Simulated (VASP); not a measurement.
Here is a VASP 6.6.1 calculation.

POSCAR

```
InBAs2
1.0
    1.9197490163      1.1083676113      6.5148405765
   -1.9197490163      1.1083676113      6.5148405765
    0.0000000000     -2.2167352227      6.5148405765
B In As
1 1 2
Direct
    0.9973607709     -0.0026392291     -0.0026392291
    0.4969941670      0.4969941670      0.4969941670
    0.3630219061      0.3630219061      0.3630219061
    0.8926231560      0.8926231560      0.8926231560
```

The input INCAR.step1:

```
SYSTEM = InBAs2
  PREC = Accurate
  ENCUT = 420
  EDIFF = 1E-5
  ISMEAR = -1
  SIGMA = 0.02
  LREAL = .False.
  LASPH = .True.
  NELM = 120
  ALGO = Normal
  ISIF = 2
  LWAVE = .True.
  LCHARG = .False.
  GGA = PE
  NBANDS = 21
  GGA_COMPAT = .False.
```

File INCAR.step2:

```
SYSTEM = InBAs2
  PREC = Accurate
  ENCUT = 420
  EDIFF = 1E-6
  ISMEAR = -1
  SIGMA = 0.02
  LREAL = .False.
  LASPH = .True.
  NELM = 120
  ALGO = Normal
  ISIF = 2
  LWAVE = .False.
  LCHARG = .False.
  GGA = PE
  LHFCALC = .True.
  HFSCREEN = 0.2079
  PRECFOCK = Normal
  ISTART = 1
  NBANDS = 21
  GGA_COMPAT = .False.
```

KPOINTS

```
Automatic mesh
0
Gamma
  4 4 4
  0 0 0
```

Potentials or basis: VASP PAW PBE potentials, release 64 (B, In_d, As).

The run is started by

```console
$ cat potpaw_PBE.64/B/POTCAR potpaw_PBE.64/In_d/POTCAR potpaw_PBE.64/As/POTCAR > POTCAR
$ cp INCAR.step1 INCAR
$ mpirun -np 1 vasp_std > vasp.out
$ cp INCAR.step2 INCAR
$ mpirun -np 1 vasp_std > vasp.out
```

Task: What does it give for the band gap on the k mesh?

Result: Zero (filled and empty bands touch).

Task: Estimate the pressure.

Result: -0.6 GPa.

Stress tensor (GPa, compression positive):
```
-0.40  0.00  0.00
 0.00 -0.40  0.00
 0.00  0.00 -1.10
```

Caveat: the k points lie up to 0.48 Å⁻¹ apart; the PAW data sets were made with another functional, which shifts forces and pressure a little; spin-orbit coupling is left out, which moves the levels of the heavy elements.

Run time: the HSE06 single point behind this (4 atoms in its input) took 75 min of wall time on one MPI rank of Intel Xeon Platinum 8488C (Sapphire Rapids). The host was shared with other jobs.
